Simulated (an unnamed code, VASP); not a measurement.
One calculation of Al3GaN4, two programs

File INCAR:

```
SYSTEM = Al3GaN4
  PREC = Accurate
  ENCUT = 600
  EDIFF = 1E-7
  ISMEAR = 0
  SIGMA = 0.02
  LREAL = .FALSE.
  LASPH = .TRUE.
  NELM = 100
  ALGO = Normal
  ISIF = 3
  LWAVE = .FALSE.
  LCHARG = .FALSE.
  GGA = CA
  IBRION = 2
  NSW = 100
  EDIFFG = -0.005
```

File KPOINTS:

```
Automatic mesh
0
G
  6 8 4
  0 0 0
```

Contents of POSCAR:

```
Al3GaN4
1.0
    5.0376935905      0.0000000000      0.0000000000
    0.0000000000      3.1254377800      0.0000000000
   -0.0033559659      0.0000000000      5.4111720837
Al Ga N
3 1 4
Direct
    0.5000987300      0.5000000000      0.1672803900
    0.0007635700      0.5000000000      0.8349643100
    0.0008865500      0.0000000000      0.3315828000
    0.4997148900      0.0000000000      0.6661637400
    0.1101354300      0.0000000000      0.6662955400
    0.1225865200      0.5000000000      0.1671738600
    0.6259035500      0.5000000000      0.8412775200
    0.6235097600      0.0000000000      0.3252628400
```

Input for the unnamed code:

```yaml
crystal:
  lattice:
    - [5.0376935905, 0.0, 0.0]
    - [0.0, 3.12543778, 0.0]
    - [-0.0033559659, 0.0, 5.4111720837]
  atoms:
    - { symbol: Al, position: [0.50009873, 0.5, 0.16728039] }
    - { symbol: Al, position: [0.00076357, 0.5, 0.83496431] }
    - { symbol: Al, position: [0.00088655, 0.0, 0.3315828] }
    - { symbol: Ga, position: [0.49971489, 0.0, 0.66616374] }
    - { symbol: "N", position: [0.11013543, 0.0, 0.66629554] }
    - { symbol: "N", position: [0.12258652, 0.5, 0.16717386] }
    - { symbol: "N", position: [0.62590355, 0.5, 0.84127752] }
    - { symbol: "N", position: [0.62350976, 0.0, 0.32526284] }
basis:
  ecutwfc: 420
kpoints:
  mp_grid: { grid: [6, 8, 4] }
hamiltonian:
  xc: lda
scf:
  occupations: { method: gaussian, width: 0.02 }
output:
  forces: true
  stress: true
  eigenvalues: true
relax:
  adjacent_minimum: "off"
  f_tol: 0.005
  max_steps: 80
  cell: { stress_tol: 0.05 }
```

Alike in both runs: task relaxation of cell and atoms; functional LDA; k mesh 6 × 8 × 4; occupations gaussian, width 0.02 eV; no spin polarisation.

|  | VASP | unnamed code |
| --- | --- | --- |
| version | VASP 6.6.1 | unnamed code |
| potentials or method | VASP PAW LDA potentials, release 64 (Al, Ga_d, N) | scalar-relativistic, plane waves, PAW |
| plane-wave cutoff (eV) | 600 | 420 |
| valence electrons in the cell | 42 | 42 |

VASP gave:

- gap on the k mesh at the Fermi level, each at its own relaxed structure (eV): 3.75
- relaxed volume (Å³/atom): 10.46
- relaxed length of the cell vector where the two differ most in proportion (Å): 5.008

**Question.** What did the unnamed code give for the same quantities?

**Answer.** gap on the k mesh at the Fermi level, each at its own relaxed structure (eV): 3.77; relaxed volume (Å³/atom): 10.43; relaxed length of the cell vector where the two differ most in proportion (Å): 5.002.

LDA's correlation is that of Perdew and Zunger in VASP and of Perdew and Wang (1992) in the unnamed code.

How long it took:

- unnamed code: 55 s of wall time on 4 threads of an Intel Xeon at 2.5 GHz (Skylake/Cascade Lake), started by `dft run input.yaml --threads 4 --pin off --max-ram 12288MiB --backend cpu --events-out ev --progress --plain --runs-dir out`.

Each time is that of a single run on a host shared with other jobs, which can slow it. The unnamed code's time covers its whole relaxation, of 7 steps. The unnamed code was a development build. These times show the scale of the cost.
